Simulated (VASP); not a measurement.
# InSb (F-43m) in VASP: notebook

The runs below take InSb through single point, with PBEsol.

Program: VASP 6.6.1. These are calculated values, not measurements. Logs are shortened: lines on timing, memory, paths and dates and some standing lists are left out, and cuts for length are marked.

### Step 1. The cell of the first run

It takes space group F-43m (No. 216, cubic). Conventional cell: a = 6.559 Å, b = 6.559 Å, c = 6.559 Å, α = 90.00°, β = 90.00°, γ = 90.00°. In (site symmetry -43m) has 4 Sb at 2.84 Å within 3.7 Å. Sb (site symmetry -43m) has 4 In at 2.84 Å within 3.7 Å.

### Step 2. Single point, PBEsol, collinear spin, zero start

Input file INCAR:

```
PREC = Accurate
ENCUT = 500
EDIFF = 1E-6
ISMEAR = -1
SIGMA = 0.02
LREAL = F
LASPH = T
NELM = 200
ALGO = Normal
ISIF = 2
LWAVE = F
LCHARG = F
ISPIN = 2
MAGMOM = 0 0
LORBIT = 11
GGA = PS
NBANDS = 20
GGA_COMPAT = F
```

Input file KPOINTS:

```
Automatic mesh
0
Gamma
  4 4 4
```

Input file POSCAR:

```
InSb
1.0
    0.0000000000      3.2795130034      3.2795130034
    3.2795130034      0.0000000000      3.2795130034
    3.2795130034      3.2795130034      0.0000000000
In Sb
1 1
Direct
    0.0000000000      0.0000000000      0.0000000000
    0.2500000000      0.2500000000      0.2500000000
```

Potentials or basis: VASP PAW PBE potentials, release 64 (In_d, Sb).

Run with:

```console
$ cat potpaw_PBE.64/In_d/POTCAR potpaw_PBE.64/Sb/POTCAR > POTCAR
$ mpirun -np 1 vasp_std > vasp.out
```

OUTCAR:

```text
PREC = Accurate
   ENCUT = 500
   EDIFF = 1E-6
   ISMEAR = -1
   LREAL = F
   LASPH = T
   NELM = 200
   ISIF = 2
   ISPIN = 2
   LORBIT = 11
   GGA = PS

 ion  position               nearest neighbor table
   1  0.000  0.000  0.000-   2 2.84   2 2.84   2 2.84   2 2.84
   2  0.250  0.250  0.250-   1 2.84   1 2.84   1 2.84   1 2.84

  LATTYP: Found a face centered cubic cell.
 ALAT       =     6.5590260068

  Lattice vectors:

 A1 = (   0.0000000000,   3.2795130034,   3.2795130034)
 A2 = (   3.2795130034,   0.0000000000,   3.2795130034)
 A3 = (   3.2795130034,   3.2795130034,   0.0000000000)

Analysis of symmetry for initial positions (statically):
=====================================================================
 Subroutine PRICEL returns:
 Original cell was already a primitive cell.

 Routine SETGRP: Setting up the symmetry group for a
 face centered cubic supercell.

 Subroutine GETGRP returns: Found 24 space group operations
 (whereof 24 operations were pure point group operations)
 out of a pool of 48 trial point group operations.

The static configuration has the point symmetry T_d .

Analysis of symmetry for dynamics (positions and initial velocities):
=====================================================================
 Subroutine PRICEL returns:
 Original cell was already a primitive cell.

 Routine SETGRP: Setting up the symmetry group for a
 face centered cubic supercell.

 Subroutine GETGRP returns: Found 24 space group operations
 (whereof 24 operations were pure point group operations)
 out of a pool of 48 trial point group operations.

The dynamic configuration has the point symmetry T_d .

Analysis of structural, dynamic, and magnetic symmetry:
=====================================================================
 Subroutine PRICEL returns:
 Original cell was already a primitive cell.

 Routine SETGRP: Setting up the symmetry group for a
 face centered cubic supercell.

 Subroutine GETGRP returns: Found 24 space group operations
 (whereof 24 operations were pure point group operations)
 out of a pool of 48 trial point group operations.

The overall configuration has the point symmetry T_d .

 Subroutine INISYM returns: Found 24 space group operations
 (whereof 24 operations are pure point group operations),
 and found     1 'primitive' translations

----------------------------------------------------------------------------------------

                                     Primitive cell

  volume of cell :      70.5437

  direct lattice vectors                    reciprocal lattice vectors
     0.000000000  3.279513003  3.279513003    -0.152461661  0.152461661  0.152461661
     3.279513003  0.000000000  3.279513003     0.152461661 -0.152461661  0.152461661
     3.279513003  3.279513003  0.000000000     0.152461661  0.152461661 -0.152461661

  length of vectors
     4.637931767  4.637931767  4.637931767     0.264071343  0.264071343  0.264071343

  position of ions in fractional coordinates (direct lattice)
     0.000000000  0.000000000  0.000000000
     0.250000000  0.250000000  0.250000000

  ion indices of the primitive-cell ions
   primitive index   ion index
                 1           1
                 2           2

----------------------------------------------------------------------------------------

 KPOINTS: Automatic mesh

Automatic generation of k-mesh.
 Grid dimensions read from file:
 generate k-points for:    4    4    4

 Generating k-lattice:

  Cartesian coordinates                     Fractional coordinates (reciprocal lattice)
    -0.038115415  0.038115415  0.038115415     0.250000000  0.000000000  0.000000000
     0.038115415 -0.038115415  0.038115415     0.000000000  0.250000000  0.000000000
     0.038115415  0.038115415 -0.038115415     0.000000000  0.000000000  0.250000000

  Length of vectors
     0.066017836  0.066017836  0.066017836

  Shift w.r.t. Gamma in fractional coordinates (k-lattice)
     0.000000000  0.000000000  0.000000000

 Subroutine IBZKPT returns following result:
 ===========================================

 Found      8 irreducible k-points:

 Following reciprocal coordinates:
            Coordinates               Weight
  0.000000  0.000000  0.000000      1.000000
  0.250000  0.000000  0.000000      8.000000
  0.500000  0.000000  0.000000      4.000000
  0.250000  0.250000  0.000000      6.000000
  0.500000  0.250000  0.000000     24.000000
 -0.250000  0.250000  0.000000     12.000000
  0.500000  0.500000  0.000000      3.000000
 -0.250000  0.500000  0.250000      6.000000
   k-points           NKPTS =      8   k-points in BZ     NKDIM =      8   number of bands    NBANDS=     20
   number of dos      NEDOS =    301   number of ions     NIONS =      2
   total plane-waves  NPLWV =  46656
   dimension x,y,z NGX =    36 NGY =   36 NGZ =   36
   dimension x,y,z NGXF=    72 NGYF=   72 NGZF=   72
   ions per type =               1   1
   NGX,Y,Z   is equivalent  to a cutoff of  12.90, 12.90, 12.90 a.u.
   NGXF,Y,Z  is equivalent  to a cutoff of  25.81, 25.81, 25.81 a.u.
 SYSTEM =  unknown system
   PREC   = accura    normal or accurate (medium, high low for compatibility)
   ISTART =      0    job   : 0-new  1-cont  2-samecut
   ICHARG =      2    charge: 1-file 2-atom 10-const
   ISPIN  =      2    spin polarized calculation?
   LNONCOLLINEAR =      F non collinear calculations
   LSORBIT =      F    spin-orbit coupling
   LASPH  =      T    aspherical Exc in radial PAW
   ENCUT  =  500.0 eV  36.75 Ry    6.06 a.u.   8.46  8.46  8.46*2*pi/ulx,y,z
   NELM   =    200;   NELMIN=  2; NELMDL= -5     # of ELM steps
   EDIFF  = 0.1E-05   stopping-criterion for ELM
   LREAL  =      F    real-space projection
   EDIFFG = 0.1E-04   stopping-criterion for IOM
   NSW    =      0    number of steps for IOM
   IBRION =     -1    ionic relax: 0-MD 1-quasi-New 2-CG
   NFREE  =      0    steps in history (QN), initial steepest desc. (CG)
   ISIF   =      2    stress and relaxation
   ISYM   =      2    0-nonsym 1-usesym 2-fastsym
   POTIM  = 0.5000    time-step for ionic-motion
   TEBEG  =    0.0;   TEEND  =   0.0 temperature during run
   PSTRESS=    0.0 pullay stress
   NELECT =      18.0000    total number of electrons
   NUPDOWN=      -1.0000    fix difference up-down
   EMIN   =  10.00;   EMAX   =-10.00  energy-range for DOS
   EFERMI =   0.00;   METHOD = LEGACY
   ISMEAR =    -1;   SIGMA  =   0.02  broadening in eV -4-tet -1-fermi 0-gaus
   EFERMI_NEDOS =   21; number of points for ismear=-14 and -15
   IALGO  =     38    algorithm
   IMIX   =      4    mixing-type and parameters
     AMIX     =   0.40;   BMIX     =  1.00
     AMIX_MAG =   1.60;   BMIX_MAG =  1.00
  volume/ion in A,a.u.               =      35.27       238.03
  Fermi-wavevector in a.u.,A,eV,Ry     =   1.038356  1.962208 14.669575  1.078183
  Thomas-Fermi vector in A             =   2.172837
   LORBIT       =     11    0 simple, 1 ext, 2 COOP (PROOUT), +10 PAW based schemes
   GGA     = PS    functional components
   LHFCALC =     F    Hartree Fock is set to
   AEXX    =    0.0000 exact exchange contribution
   IVDW    =     0    specifies the selected vdW correction
   LEPSILON=     F    determine dielectric tensor
   LRPA    =     F    only Hartree local field effects (RPA)
 spin polarized calculation
  energy-cutoff  :      500.00
  volume of cell :       70.54
 maximum number of plane-waves:      1812
 NGX is ok and might be reduce to    36

 number of electron      18.0000000 magnetization       0.0000185

 number of electron      18.0000000 magnetization      -0.0000072

 Free energy of the ion-electron system (eV)
  ---------------------------------------------------
  ext. energy  EPLUGINS =         0.00000000
  ---------------------------------------------------
  free energy    TOTEN  =        -7.54977011 eV

  energy without entropy =       -7.54857665  energy(sigma->0) =       -7.54917338

 E-fermi :   4.6344     XC(G=0):  -8.6901

 val. band max:        4.6204910457   @ k =   0.0000   0.0000   0.0000
 cond. band min:       5.0155285108   @ k =   0.5000   0.0000   0.0000
 fundamental gap:      0.3950374651
 Fermi energy:         4.6343502434

 spin component 1

 k-point     1 :       0.0000    0.0000    0.0000
  band No.  band energies     occupation
      1      -9.8748      1.00000
      2      -9.8748      1.00000
      3      -9.8748      1.00000
      4      -9.7997      1.00000
      5      -9.7997      1.00000
      6      -5.8996      1.00000
[... 12 lines left out ...]
     19      13.3036      0.00000
     20      15.6569      0.00000

 k-point     2 :       0.2500    0.0000    0.0000
  band No.  band energies     occupation
      1      -9.8957      1.00000
      2      -9.8656      1.00000
      3      -9.8656      1.00000
      4      -9.7998      1.00000
      5      -9.7998      1.00000
      6      -5.3874      1.00000
[... 12 lines left out ...]
     19      16.4189      0.00000
     20      18.6790      0.00000

 k-point     3 :       0.5000    0.0000    0.0000
  band No.  band energies     occupation
      1      -9.9162      1.00000
      2      -9.8583      1.00000
      3      -9.8583      1.00000
      4      -9.7980      1.00000
      5      -9.7980      1.00000
      6      -4.6116      1.00000
[... 12 lines left out ...]
     19      14.9571      0.00000
     20      19.0449      0.00000

 k-point     4 :       0.2500    0.2500    0.0000
  band No.  band energies     occupation
      1      -9.9120      1.00000
      2      -9.8557      1.00000
      3      -9.8557      1.00000
      4      -9.8073      1.00000
      5      -9.7956      1.00000
      6      -5.2072      1.00000
[... 58 lines left out ...]
     19      17.8469      0.00000
     20      18.7609      0.00000

 k-point     7 :       0.5000    0.5000    0.0000
  band No.  band energies     occupation
      1      -9.9456      1.00000
      2      -9.8359      1.00000
      3      -9.8359      1.00000
      4      -9.8166      1.00000
      5      -9.7914      1.00000
      6      -4.0389      1.00000
[... 12 lines left out ...]
     19      16.3996      0.00000
     20      18.8809      0.00000

 k-point     8 :      -0.2500    0.5000    0.2500
  band No.  band energies     occupation
      1      -9.9339      1.00000
      2      -9.8496      1.00000
      3      -9.8382      1.00000
      4      -9.8079      1.00000
      5      -9.7974      1.00000
      6      -4.0064      1.00000
[... 12 lines left out ...]
     19      17.8264      0.00000
     20      18.1000      0.00000
 Fermi energy:         4.6343502434

 spin component 2

 k-point     1 :       0.0000    0.0000    0.0000
  band No.  band energies     occupation
      1      -9.8748      1.00000
      2      -9.8748      1.00000
      3      -9.8748      1.00000
      4      -9.7997      1.00000
      5      -9.7997      1.00000
      6      -5.8996      1.00000
[... 12 lines left out ...]
     19      13.3036      0.00000
     20      15.6570      0.00000

 k-point     2 :       0.2500    0.0000    0.0000
  band No.  band energies     occupation
      1      -9.8957      1.00000
      2      -9.8656      1.00000
      3      -9.8656      1.00000
      4      -9.7998      1.00000
      5      -9.7998      1.00000
      6      -5.3874      1.00000
[... 12 lines left out ...]
     19      16.4189      0.00000
     20      18.6790      0.00000

 k-point     3 :       0.5000    0.0000    0.0000
  band No.  band energies     occupation
      1      -9.9162      1.00000
      2      -9.8582      1.00000
      3      -9.8582      1.00000
      4      -9.7980      1.00000
      5      -9.7980      1.00000
      6      -4.6116      1.00000
[... 12 lines left out ...]
     19      14.9571      0.00000
     20      19.0449      0.00000

 k-point     4 :       0.2500    0.2500    0.0000
  band No.  band energies     occupation
      1      -9.9120      1.00000
      2      -9.8557      1.00000
      3      -9.8557      1.00000
      4      -9.8073      1.00000
      5      -9.7956      1.00000
      6      -5.2072      1.00000
[... 61 lines left out ...]
 k-point     7 :       0.5000    0.5000    0.0000
  band No.  band energies     occupation
      1      -9.9456      1.00000
      2      -9.8359      1.00000
      3      -9.8359      1.00000
      4      -9.8166      1.00000
      5      -9.7914      1.00000
      6      -4.0389      1.00000
[... 12 lines left out ...]
     19      16.3996      0.00000
     20      18.8693      0.00000

 k-point     8 :      -0.2500    0.5000    0.2500
  band No.  band energies     occupation
      1      -9.9339      1.00000
      2      -9.8496      1.00000
      3      -9.8382      1.00000
      4      -9.8079      1.00000
      5      -9.7974      1.00000
      6      -4.0064      1.00000
[... 12 lines left out ...]
     19      17.8264      0.00000
     20      18.0968      0.00000

------------------------ aborting loop because EDIFF is reached ----------------------------------------

  FORCE on cell =-STRESS in cart. coord.  units (eV):
  Direction    XX          YY          ZZ          XY          YZ          ZX
  --------------------------------------------------------------------------------------
  -------------------------------------------------------------------------------------
  Total       -0.1104851     -0.1104851     -0.1104851     -0.0000000     -0.0000000      0.0000000
  in kB       -2.5093220     -2.5093220     -2.5093220     -0.0000000     -0.0000000      0.0000000
  external PRESSURE =      -2.5093220 kB  Pullay stress =       0.0000000 kB

 VOLUME and BASIS-vectors are now :
 -----------------------------------------------------------------------------
  energy-cutoff  :      500.00
  volume of cell :       70.54
      direct lattice vectors                 reciprocal lattice vectors
     0.000000000  3.279513003  3.279513003    -0.152461661  0.152461661  0.152461661
     3.279513003  0.000000000  3.279513003     0.152461661 -0.152461661  0.152461661
     3.279513003  3.279513003  0.000000000     0.152461661  0.152461661 -0.152461661

 POSITION                                       TOTAL-FORCE (eV/Angst)
 -----------------------------------------------------------------------------------
      0.00000      0.00000      0.00000        -0.000000     -0.000000     -0.000000
      1.63976      1.63976      1.63976         0.000000      0.000000      0.000000
 -----------------------------------------------------------------------------------
    total drift:                                0.000000      0.000000      0.000000

  FREE ENERGIE OF THE ION-ELECTRON SYSTEM (eV)
  ---------------------------------------------------
  free  energy   TOTEN  =        -7.5497701095 eV

  energy  without entropy=       -7.5485766451  energy(sigma->0) =       -7.54917338

 total charge

# of ion       s       p       d       tot
------------------------------------------
    1        0.864   0.691   9.863  11.418
    2        1.136   1.325   0.018   2.478
--------------------------------------------------
tot          1.999   2.016   9.881  13.896

 magnetization (x)

# of ion       s       p       d       tot
------------------------------------------
    1       -0.000   0.000  -0.000  -0.000
    2       -0.000   0.000   0.000  -0.000
--------------------------------------------------
tot         -0.000   0.000  -0.000  -0.000
```

Wall time 38 s (1 thread of Intel Xeon (Emerald Rapids), shared host); peak memory 0.24 GiB.

Results:

- Free energy: -7.5498 eV
- Pressure: -0.3 GPa
- Band gap on the k mesh: zero (filled and empty bands touch)
- Net moment: 0.00 μB per cell
- Valence electrons inside the program's atomic spheres: In 11.42; Sb 2.48

Levels at points of the mesh, in eV from the Fermi level:
Spin up:
```csv
k point,band 5,band 6,band 7,band 8,band 9,band 10,band 11,band 12,band 13,band 14
"(0.00, 0.00, 0.00)",-14.43,-10.53,-0.49,-0.01,-0.01,-0.01,2.90,2.90,2.90,5.51
"(0.50, 0.00, 0.00)",-14.43,-9.25,-5.52,-0.98,-0.98,0.38,3.73,3.73,5.95,7.96
"(0.50, 0.50, 0.00)",-14.43,-8.67,-5.83,-2.18,-2.18,1.26,1.29,7.88,7.88,8.46
```
Spin down:
```
           k point  band 6  band 7  band 8  band 9  band 10  band 11  band 12  band 13
(0.00, 0.00, 0.00)  -10.53   -0.49   -0.01   -0.01    -0.01     2.90     2.90     2.90
(0.50, 0.00, 0.00)   -9.25   -5.52   -0.98   -0.98     0.38     3.73     3.73     5.95
(0.50, 0.50, 0.00)   -8.67   -5.83   -2.18   -2.18     1.26     1.29     7.88     7.88
```

Caveat: the k points lie up to 0.41 Å⁻¹ apart; semilocal functionals underestimate gaps, and a narrow one can read as zero; the PAW data sets were made with another functional, which shifts forces and pressure a little; spin-orbit coupling is left out, which moves the levels of the heavy elements.

### Step 3. Single point, PBEsol

Input file INCAR:

```
SYSTEM = InSb
PREC = Accurate ; ENCUT = 500
EDIFF = 1E-6 ; ISMEAR = 1
SIGMA = 0.05 ; LREAL = .False.
LASPH = .True. ; NELM = 120
ALGO = Normal ; ISIF = 2
LWAVE = .False. ; LCHARG = .True.
GGA = PS ; LELF = .True.
LVHAR = .True. ; NBANDS = 16
GGA_COMPAT = .False.
```

Input file KPOINTS:

```
Automatic mesh
0
Gamma
  4 4 4
  0 0 0
```

POSCAR is that of step 2.

Potentials or basis: VASP PAW PBE potentials, release 64 (In_d, Sb).

Run with:

```console
$ cat potpaw_PBE.64/In_d/POTCAR potpaw_PBE.64/Sb/POTCAR > POTCAR
$ mpirun -np 1 vasp_std > vasp.out
```

Wall time 15 s (1 thread of Intel Xeon (Emerald Rapids), shared host); peak memory 0.2 GiB.

It converged, with:

```yaml
Free_energy: -7.5492 eV
Pressure: -0.3 GPa
Band_gap_on_the_k_mesh: zero (filled and empty bands touch)
```

Levels at points of the mesh, in eV from the Fermi level:
```tsv
k point	band 7	band 8	band 9	band 10	band 11	band 12
(0.00, 0.00, 0.00)	-0.49	-0.01	-0.01	-0.01	2.90	2.90
(0.50, 0.00, 0.00)	-5.51	-0.97	-0.97	0.38	3.74	3.74
(0.50, 0.50, 0.00)	-5.82	-2.18	-2.18	1.26	1.29	7.88
```

Caveat: the k points lie up to 0.41 Å⁻¹ apart; semilocal functionals underestimate gaps, and a narrow one can read as zero; the PAW data sets were made with another functional, which shifts forces and pressure a little; spin-orbit coupling is left out, which moves the levels of the heavy elements.

The gap in the log of VASP goes by the Fermi energy; the results here count the filled bands.